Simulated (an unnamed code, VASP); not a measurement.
Two plane-wave programs on WSe2

```
CELL_PARAMETERS angstrom
3.34764 0.00000 0.00000
-1.67382 2.89914 0.00000
0.00000 0.00000 43.46800
ATOMIC_POSITIONS crystal
W 0.33333 0.66667 0.41819
W 0.66667 0.33333 0.27197
Se 0.66667 0.33333 0.45641
Se 0.66667 0.33333 0.38000
Se 0.33333 0.66667 0.31017
Se 0.33333 0.66667 0.23375
```

Alike in both runs: functional PBE; dispersion D3(BJ); k mesh 12 × 12 × 1; no spin polarisation.

The unnamed code relaxed the structure, and its values are those at the end. VASP's run is a single point on that final structure, the one shown.

|  | VASP | unnamed code |
| --- | --- | --- |
| version | VASP 6.6.1 | unnamed code |
| potentials or method | VASP PAW PBE potentials, release 64 (W_sv, Se) | scalar-relativistic, plane waves, PAW |
| plane-wave cutoff (eV) | 400 | 420 |
| occupations | gaussian, width 0.01 eV | fixed |
| valence electrons in the cell | 52 | 92 |

|  | VASP | unnamed code | unnamed code less VASP |
| --- | --- | --- | --- |
| gap on the k mesh at the Fermi level (eV) | 1.12 | 1.13 | +0.008 |
| least direct gap on the mesh (eV) | 1.38 | 1.38 | +0.003 |
| rms of the force components (eV/Å) | 0.021 | 0.000 | -0.0205 |

VASP's potentials hold 52 valence electrons a cell and the unnamed code's 92, so a difference there can come from the potentials and not from the codes. The unnamed code's warnings: slab cell height set, xc potential rough in thin density.

Neither program's run includes spin-orbit coupling.

Cost of the runs:

|  | unnamed code | VASP |
| --- | --- | --- |
| wall time | 16 s | not given |
| run on | 8 threads | 1 core |
| processor | Intel Xeon Platinum 8488C (Sapphire Rapids) | Intel Xeon 8259CL |
| launch command | `dft run input.yaml --threads 8 --pin off --max-ram 22528MiB --backend cpu --events-out ev --progress --plain --runs-dir out` | `mpirun -np 1 vasp_std > vasp.out` |

Each time is that of a single run on a host shared with other jobs, which can slow it. The unnamed code's time covers its whole relaxation, of 5 steps. The unnamed code was a development build.
